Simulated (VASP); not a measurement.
# Ti18O (a cell with a defect) in VASP: single point with PBEsol

Aim: the single point of Ti18O (a cell with a defect) with PBEsol.

Everything below comes from runs of VASP 6.6.1. Logs are shortened: lines on timing, memory, paths and dates and some standing lists are left out, and cuts for length are marked.

### 1 The cell of the first run

The cell holds a defect, 19 atoms: a = 6.805 Å, b = 6.805 Å, c = 6.805 Å, α = 79.48°, β = 79.48°, γ = 79.48°.

### 2 Single point, PBEsol

INCAR

```
SYSTEM = Ti18O
  PREC = Accurate
  ENCUT = 640
  EDIFF = 1E-6
  ISMEAR = 0
  SIGMA = 0.1
  LREAL = .False.
  LASPH = .True.
  NELM = 120
  ALGO = Normal
  ISIF = 2
  LWAVE = .False.
  LCHARG = .True.
  GGA = PS
  LVHAR = .True.
  NBANDS = 126
  GGA_COMPAT = .False.
  KPAR = 8
```

KPOINTS

```
Automatic mesh
0
Gamma
  4 4 4
  0.5 0.5 0.5
```

POSCAR

```
Ti18O
1.0
    4.3506528001      2.5118505653     -4.5909904467
    0.0000000000     -5.0237011306     -4.5909904467
   -4.3506528001      2.5118505653     -4.5909904467
Ti O
18 1
Direct
    0.0071573801      0.3668614721      0.3680478193
    0.0393270592      0.0277260392      0.6795335128
    0.3680583324      0.3668545968      0.0071430693
    0.6953325368      0.3665560465      0.6953226532
    0.3564048637      0.0361208574      0.3564000368
    0.0125259735      0.7367382277      0.0125450511
    0.3707704035      0.7006498391      0.6887585454
    0.6795267582      0.0277212795      0.0393322568
    0.6887665783      0.7006468519      0.3707699319
    0.9767645378      0.2692716907      0.9767849945
    0.9665075367      0.9693680884      0.3149809428
    0.3116729805      0.3017620096      0.6311574495
    0.6311665646      0.3017628582      0.3116671552
    0.3149692226      0.9693668468      0.9665096076
    0.9819458742      0.6308403149      0.6392441996
    0.3143118466      0.6502332721      0.3143113869
    0.6497537320      0.9718493651      0.6497558006
    0.6392303641      0.6308492439      0.9819405432
    1.0920283704      0.4599924641      1.0920090630
```

Potentials or basis: VASP PAW PBE potentials, release 64 (Ti_sv, O).

The run is started by

```console
$ cat potpaw_PBE.64/Ti_sv/POTCAR potpaw_PBE.64/O/POTCAR > POTCAR
$ mpirun -np 8 vasp_std > vasp.out
```

OUTCAR:

```text
SYSTEM = Ti18O
   PREC = Accurate
   ENCUT = 640
   EDIFF = 1E-6
   ISMEAR = 0
   LREAL = .False.
   LASPH = .True.
   NELM = 120
   ISIF = 2
   GGA = PS

 ion  position               nearest neighbor table
   1  0.007  0.367  0.368-  19 1.89  15 2.77  13 2.78   4 2.78   9 2.84   2 2.84  11 2.86  12 2.90
                            10 2.91
   2  0.039  0.028  0.680-   6 2.73  11 2.73  10 2.76   5 2.79  17 2.79  12 2.80   1 2.84   7 2.87
                            15 2.87  14 2.88
   3  0.368  0.367  0.007-  19 1.89  18 2.77  12 2.78   4 2.78   7 2.84   8 2.84  14 2.86  13 2.90
                            10 2.91
   4  0.695  0.367  0.695-   3 2.78   1 2.78  15 2.82  18 2.82  17 2.84  13 2.85  12 2.85  10 2.86
                             9 2.87   7 2.87
   5  0.356  0.036  0.356-  16 2.76  12 2.77  13 2.77   8 2.79   2 2.79  14 2.84  11 2.84   7 2.91
                             9 2.91
   6  0.013  0.737  0.013-  19 1.87   8 2.73   2 2.73  11 2.76  14 2.76  18 2.82  15 2.82
   7  0.371  0.701  0.689-  16 2.74   9 2.77  14 2.79  17 2.83   3 2.84  15 2.86  18 2.87   2 2.87
                             4 2.87   5 2.91  12 2.92
   8  0.680  0.028  0.039-   6 2.73  14 2.73  10 2.76   5 2.79  17 2.79  13 2.80   3 2.84   9 2.87
                            18 2.87  11 2.88
   9  0.689  0.701  0.371-  16 2.74   7 2.77  11 2.79  17 2.83   1 2.84  18 2.86   8 2.87  15 2.87
                             4 2.87   5 2.91  13 2.92
  10  0.977  0.269  0.977-  19 1.97   8 2.76   2 2.76  11 2.78  14 2.78   4 2.86   1 2.91   3 2.91

  11  0.967  0.969  0.315-   2 2.73   6 2.76  10 2.78   9 2.79  17 2.84   5 2.84   1 2.86   8 2.88
                            15 2.89  13 2.91  16 2.91
  12  0.312  0.302  0.631-   5 2.77   3 2.78  13 2.78   2 2.80   4 2.85  15 2.87  16 2.90   1 2.90
                            14 2.91  17 2.91   7 2.92
  13  0.631  0.302  0.312-   5 2.77   1 2.78  12 2.78   8 2.80   4 2.85  18 2.87  16 2.90   3 2.90
                            11 2.91  17 2.91   9 2.92
  14  0.315  0.969  0.967-   8 2.73   6 2.76  10 2.78   7 2.79  17 2.84   5 2.84   3 2.86   2 2.88
                            18 2.89  12 2.91  16 2.91
  15  0.982  0.631  0.639-   1 2.77   6 2.82   4 2.82   7 2.86  16 2.86   9 2.87   2 2.87  12 2.87
                            11 2.89
  16  0.314  0.650  0.314-   7 2.74   9 2.74   5 2.76  18 2.86  15 2.86  12 2.90  13 2.90  14 2.91
                            11 2.91
  17  0.650  0.972  0.650-   2 2.79   8 2.79   7 2.83   9 2.83  11 2.84  14 2.84   4 2.84  12 2.91
                            13 2.91
  18  0.639  0.631  0.982-   3 2.77   6 2.82   4 2.82   9 2.86  16 2.86   7 2.87   8 2.87  13 2.87
                            14 2.89
  19  0.092  0.460  0.092-   6 1.87   3 1.89   1 1.89  10 1.97

  LATTYP: Found a trigonal (rhomboedric) cell.
 ALAT       =     6.8054953039
 COS(alpha) =     0.1826287257

  Lattice vectors:

 A1 = (   4.3506528001,   2.5118505653,  -4.5909904467)
 A2 = (   0.0000000000,  -5.0237011306,  -4.5909904467)
 A3 = (  -4.3506528001,   2.5118505653,  -4.5909904467)

Analysis of symmetry for initial positions (statically):
=====================================================================
 Subroutine PRICEL returns:
 Original cell was already a primitive cell.

 Routine SETGRP: Setting up the symmetry group for a
 trigonal (rhombohedral) supercell.

 Subroutine GETGRP returns: Found  1 space group operations
 (whereof  1 operations were pure point group operations)
 out of a pool of 12 trial point group operations.

The static configuration has the point symmetry C_1 .

Analysis of symmetry for dynamics (positions and initial velocities):
=====================================================================
 Subroutine PRICEL returns:
 Original cell was already a primitive cell.

 Routine SETGRP: Setting up the symmetry group for a
 trigonal (rhombohedral) supercell.

 Subroutine GETGRP returns: Found  1 space group operations
 (whereof  1 operations were pure point group operations)
 out of a pool of 12 trial point group operations.

The dynamic configuration has the point symmetry C_1 .

 Subroutine INISYM returns: Found  1 space group operations
 (whereof  1 operations are pure point group operations),
 and found     1 'primitive' translations

----------------------------------------------------------------------------------------

                                     Primitive cell

  volume of cell :     301.0273

  direct lattice vectors                    reciprocal lattice vectors
[... 55 lines left out ...]
 Grid dimensions read from file:
 generate k-points for:    4    4    4

 Generating k-lattice:

  Cartesian coordinates                     Fractional coordinates (reciprocal lattice)
     0.028731321  0.016588036 -0.018151494     0.250000000  0.000000000  0.000000000
     0.000000000 -0.033176071 -0.018151494     0.000000000  0.250000000  0.000000000
    -0.028731321  0.016588036 -0.018151494     0.000000000  0.000000000  0.250000000

  Length of vectors
     0.037817039  0.037817039  0.037817039

  Shift w.r.t. Gamma in fractional coordinates (k-lattice)
     0.500000000  0.500000000  0.500000000

 Subroutine IBZKPT returns following result:
 ===========================================

 Found     32 irreducible k-points:

 Following reciprocal coordinates:
            Coordinates               Weight
  0.125000  0.125000  0.125000      2.000000
  0.375000  0.125000  0.125000      2.000000
  0.125000  0.375000  0.125000      2.000000
  0.125000  0.125000  0.375000      2.000000
 -0.375000  0.125000  0.125000      2.000000
  0.125000 -0.375000  0.125000      2.000000
[... 16 lines left out ...]
 -0.375000  0.125000 -0.125000      2.000000
  0.375000  0.125000 -0.125000      2.000000
 [... further k-points ...]
   k-points           NKPTS =     32   k-points in BZ     NKDIM =     32   number of bands    NBANDS=    126
   number of dos      NEDOS =    301   number of ions     NIONS =     19
   total plane-waves  NPLWV = 175616
   dimension x,y,z NGX =    56 NGY =   56 NGZ =   56
   dimension x,y,z NGXF=   112 NGYF=  112 NGZF=  112
   ions per type =              18   1
   NGX,Y,Z   is equivalent  to a cutoff of  13.68, 13.68, 13.68 a.u.
   NGXF,Y,Z  is equivalent  to a cutoff of  27.36, 27.36, 27.36 a.u.
 SYSTEM =  Ti18O
   PREC   = accura    normal or accurate (medium, high low for compatibility)
   ISTART =      0    job   : 0-new  1-cont  2-samecut
   ICHARG =      2    charge: 1-file 2-atom 10-const
   ISPIN  =      1    spin polarized calculation?
   LNONCOLLINEAR =      F non collinear calculations
   LSORBIT =      F    spin-orbit coupling
   LASPH  =      T    aspherical Exc in radial PAW
   ENCUT  =  640.0 eV  47.04 Ry    6.86 a.u.  14.04 14.04 14.04*2*pi/ulx,y,z
   NELM   =    120;   NELMIN=  2; NELMDL= -5     # of ELM steps
   EDIFF  = 0.1E-05   stopping-criterion for ELM
   LREAL  =      F    real-space projection
   EDIFFG = 0.1E-04   stopping-criterion for IOM
   NSW    =      0    number of steps for IOM
   IBRION =     -1    ionic relax: 0-MD 1-quasi-New 2-CG
   NFREE  =      0    steps in history (QN), initial steepest desc. (CG)
   ISIF   =      2    stress and relaxation
   ISYM   =      2    0-nonsym 1-usesym 2-fastsym
   POTIM  = 0.5000    time-step for ionic-motion
   TEBEG  =    0.0;   TEEND  =   0.0 temperature during run
   PSTRESS=    0.0 pullay stress
   NELECT =     222.0000    total number of electrons
   NUPDOWN=      -1.0000    fix difference up-down
   EMIN   =  10.00;   EMAX   =-10.00  energy-range for DOS
   EFERMI =   0.00;   METHOD = LEGACY
   ISMEAR =     0;   SIGMA  =   0.10  broadening in eV -4-tet -1-fermi 0-gaus
   EFERMI_NEDOS =   21; number of points for ismear=-14 and -15
   IALGO  =     38    algorithm
   IMIX   =      4    mixing-type and parameters
     AMIX     =   0.40;   BMIX     =  1.00
     AMIX_MAG =   1.60;   BMIX_MAG =  1.00
  volume/ion in A,a.u.               =      15.84       106.92
  Fermi-wavevector in a.u.,A,eV,Ry     =   1.479076  2.795049 29.765006  2.187666
  Thomas-Fermi vector in A             =   2.593279
   LORBIT       =      0    0 simple, 1 ext, 2 COOP (PROOUT), +10 PAW based schemes
   GGA     = PS    functional components
   LHFCALC =     F    Hartree Fock is set to
   AEXX    =    0.0000 exact exchange contribution
   IVDW    =     0    specifies the selected vdW correction
   LEPSILON=     F    determine dielectric tensor
   LRPA    =     F    only Hartree local field effects (RPA)
 non-spin polarized calculation
 Gauss-broadening in eV      SIGMA  =   0.10
  energy-cutoff  :      640.00
  volume of cell :      301.03
 maximum number of plane-waves:     11098
   NGX = 29   NGY = 29   NGZ = 29

 number of electron     221.9999995 magnetization

 Free energy of the ion-electron system (eV)
  ---------------------------------------------------
  ext. energy  EPLUGINS =         0.00000000
  ---------------------------------------------------
  free energy    TOTEN  =      -159.43563024 eV

  energy without entropy =     -159.32772755  energy(sigma->0) =     -159.38167890

 E-fermi :   8.7683     XC(G=0): -11.9272

 val. band max:        8.7659384927   @ k =   0.3750   0.3750   0.3750
 cond. band min:       8.7749527708   @ k =  -0.3750   0.3750   0.3750
 fundamental gap:      0.0090142781
 Fermi energy:         8.7683414561

 k-point     1 :       0.1250    0.1250    0.1250
  band No.  band energies     occupation
      1     -47.7547      2.00000
      2     -47.7020      2.00000
      3     -47.6883      2.00000
      4     -47.6729      2.00000
      5     -47.6577      2.00000
      6     -47.6376      2.00000
[... 3013 lines left out ...]
    122       9.5265      0.00000
    123       9.6029      0.00000

 [... further k-points ...]

 [bands above 123 left out]

------------------------ aborting loop because EDIFF is reached ----------------------------------------

  FORCE on cell =-STRESS in cart. coord.  units (eV):
  Direction    XX          YY          ZZ          XY          YZ          ZX
  --------------------------------------------------------------------------------------
  -------------------------------------------------------------------------------------
  Total       13.1146239      3.0132275      5.2933645     -0.0002233      0.0989363     -0.0000738
  in kB       69.8008252     16.0374992     28.1732220     -0.0011885      0.5265754     -0.0003926
  external PRESSURE =      38.0038488 kB  Pullay stress =       0.0000000 kB

 VOLUME and BASIS-vectors are now :
 -----------------------------------------------------------------------------
  energy-cutoff  :      640.00
  volume of cell :      301.03
      direct lattice vectors                 reciprocal lattice vectors
     4.350652800  2.511850565 -4.590990447     0.114925282  0.066352143 -0.072605974
     0.000000000 -5.023701131 -4.590990447     0.000000000 -0.132704285 -0.072605974
    -4.350652800  2.511850565 -4.590990447    -0.114925282  0.066352143 -0.072605974

 POSITION                                       TOTAL-FORCE (eV/Angst)
 -----------------------------------------------------------------------------------
     -1.57011     -0.90054     -3.40682        -0.176673      0.238593     -0.082641
     -2.78532      1.66638     -3.42757        -0.072443     -0.026572     -0.007012
      1.57022     -0.90052     -3.40677         0.176548      0.238489     -0.082635
      0.00004      1.65165     -8.06734        -0.000025     -0.031518      0.024891
      0.00002      1.60900     -3.43831        -0.000066      0.059805      0.018883
     -0.00008     -3.63818     -3.49746         0.000006      0.067274      0.348135
[... 11 lines left out ...]
     -1.49101      0.90294    -10.33900        -0.040016     -0.225605      0.063106
      0.00008     -1.84859     -2.95674        -0.000243      0.453645     -0.450501
 -----------------------------------------------------------------------------------
    total drift:                                0.000059      0.000314      0.001211

  FREE ENERGIE OF THE ION-ELECTRON SYSTEM (eV)
  ---------------------------------------------------
  free  energy   TOTEN  =      -159.4356302400 eV

  energy  without entropy=     -159.3277275516  energy(sigma->0) =     -159.38167890
```

Run time: 8.7 min. Hardware: 8 MPI ranks of Intel Xeon Platinum 8259CL at 2.50GHz (Skylake/Cascade Lake), shared host; peak memory 1.2 GiB.

What came out:

```yaml
Free_energy: -159.4356 eV
Pressure: 3.8 GPa
Largest_force: 0.639 eV/Å
Band_gap_on_the_k_mesh: zero (bands 111 and 112 overlap by 0.22 eV)
```

Forces on the atoms (eV/Å):
```
Ti  -0.177  0.239 -0.083
Ti  -0.072 -0.027 -0.007
Ti   0.177  0.238 -0.083
Ti   0.000 -0.032  0.025
Ti   0.000  0.060  0.019
Ti   0.000  0.067  0.348
Ti  -0.047 -0.021  0.054
Ti   0.073 -0.027 -0.007
Ti   0.047 -0.021  0.054
Ti   0.000 -0.217 -0.180
Ti   0.102 -0.042  0.090
Ti  -0.052 -0.028 -0.004
Ti   0.052 -0.028 -0.004
Ti  -0.102 -0.042  0.090
Ti   0.040 -0.226  0.063
Ti   0.000 -0.040 -0.005
Ti   0.000 -0.082  0.016
Ti  -0.040 -0.226  0.063
O    0.000  0.454 -0.451
```

Levels at points of the mesh, in eV from the Fermi level:
| k point | band 107 | band 108 | band 109 | band 110 | band 111 | band 112 | band 113 | band 114 | band 115 | band 116 |
| --- | --- | --- | --- | --- | --- | --- | --- | --- | --- | --- |
| (0.12, 0.12, 0.12) | -0.49 | -0.48 | -0.42 | -0.11 | 0.12 | 0.24 | 0.33 | 0.37 | 0.45 | 0.55 |

Caveat: the PAW data sets were made with another functional, which shifts forces and pressure a little.
